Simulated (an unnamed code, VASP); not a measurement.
**Two plane-wave programs on CuO**

```
CELL_PARAMETERS angstrom
2.87950 0.00000 0.00000
0.03907 2.87928 0.00000
0.01750 0.01724 5.17634
ATOMIC_POSITIONS crystal
Cu 0.50000 0.00000 0.50000
Cu 0.00000 0.50000 0.00000
O 0.00158 0.99833 0.25011
O 0.99842 0.00167 0.74989
```

Alike in both runs: task single point; functional PBEsol; k mesh 7 × 7 × 4; occupations gaussian, width 0.1 eV; no spin polarisation.

|  | VASP | unnamed code |
| --- | --- | --- |
| version | VASP 6.6.1 | unnamed code |
| potentials or method | VASP PAW PBE potentials, release 64 (Cu_sv_GW, O) | scalar-relativistic, plane waves, PAW |
| plane-wave cutoff (eV) | 820 | 420 |
| valence electrons in the cell | 50 | 50 |

|  | VASP | unnamed code | unnamed code less VASP |
| --- | --- | --- | --- |
| gap on the k mesh at the Fermi level (eV) | none | none | - |
| pressure (GPa) | -2.5 | -2.0 | +0.46 |
| traceless stress, the component that is largest in VASP (GPa) | -2.52 | -2.57 | -0.050 |
| rms of the force components (eV/Å) | 0.006 | 0.006 | 0.0000 |

VASP's potentials were made for PBE, not for PBEsol. Atom by atom the forces differ by 0.000 eV/Å (rms over components). A gap of «none» marks a metal or a gap that the smearing closes.

Time and hardware:

|  | VASP | unnamed code |
| --- | --- | --- |
| wall time | not given | 5.9 s |
| run on | 1 core | 1 thread |
| processor | Intel Xeon Platinum 8375C (Ice Lake) | Intel Xeon Platinum 8259CL (Skylake/Cascade Lake) |
| launch command | `mpirun -np 1 vasp_std > vasp.out` | `dft run input.yaml --threads 1 --pin off --max-ram 2560MiB --backend cpu --events-out ev --progress --plain --runs-dir out` |

Each time is that of a single run on a host shared with other jobs, which can slow it. A time includes anything else that the run computed. The unnamed code was a development build.
